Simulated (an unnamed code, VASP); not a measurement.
## Al: VASP beside the unnamed code

File INCAR:

```
PREC     = Accurate       # precision mode
ENCUT    = 520            # plane-wave cutoff, eV
EDIFF    = 1E-6           # SCF threshold, eV
ISMEAR   = 0              # smearing method
SIGMA    = 0.1            # smearing width, eV
LREAL    = False          # projectors in reciprocal space
LASPH    = True           # aspherical terms in the spheres
NELM     = 80             # most SCF steps
ALGO     = Fast           # electronic algorithm
ISIF     = 2              # what is computed and relaxed
LWAVE    = False          # write WAVECAR
LCHARG   = False          # write CHGCAR
GGA      = PE             # functional
NBANDS   = 10             # bands
```

The input KPOINTS:

```
Automatic mesh
0
Gamma
  18 18 14
```

Contents of POSCAR:

```
Al
1.0
    2.0208104607      2.0208104607      0.0000000000
   -2.0208104607      2.0208104607      0.0000000000
    0.0000000000      0.0000000000      3.9809966076
Al
2
Direct
    0.0000000000      0.0000000000      0.0000000000
    0.5000000000      0.5000000000      0.5000000000
```

Input for the unnamed code:

```yaml
crystal:
  lattice:
    - [2.0208104607, 2.0208104607, 0.0]
    - [-2.0208104607, 2.0208104607, 0.0]
    - [0.0, 0.0, 3.9809966076]
  atoms:
    - { symbol: Al, position: [0.0, 0.0, 0.0] }
    - { symbol: Al, position: [0.5, 0.5, 0.5] }
basis:
  ecutwfc: 420
kpoints:
  mp_grid: { grid: [18, 18, 14] }
hamiltonian:
  xc: pbe
scf:
  occupations: { method: gaussian, width: 0.1 }
output:
  forces: true
  stress: true
  eigenvalues: true
```

Change from the starting cell: strain along c alone, the other axes held, atoms relaxed: -1.5 %.

Alike in both runs: task single point; functional PBE; k mesh 18 × 18 × 14; occupations gaussian, width 0.1 eV; no spin polarisation.

|  | VASP | unnamed code |
| --- | --- | --- |
| version | VASP 6.6.1 | unnamed code |
| potentials or method | VASP PAW PBE potentials, release 64 (Al) | scalar-relativistic, plane waves, PAW |
| plane-wave cutoff (eV) | 520 | 420 |
| valence electrons in the cell | 6 | 6 |

```tsv
	VASP	unnamed code	unnamed code less VASP
gap on the k mesh at the Fermi level (eV)	none	none	-
pressure (GPa)	1.1	1.2	+0.04
traceless stress, the component that is largest in VASP (GPa)	0.86	0.86	+0.001
```

A gap of «none» marks a metal or a gap that the smearing closes. The functional is the same, so the differences come from potentials, cutoffs and numerics.

Time and hardware:

- unnamed code: 6 s of wall time on 1 thread of an Arm Neoverse V1, started by `dft run input.yaml --threads 1 --pin off --max-ram 2560MiB --backend cpu --events-out ev --progress --plain --runs-dir out`.

Each run was timed once on a host shared with other jobs, which can slow it. A run may also have computed things that aren't shown. The unnamed code was a development build.
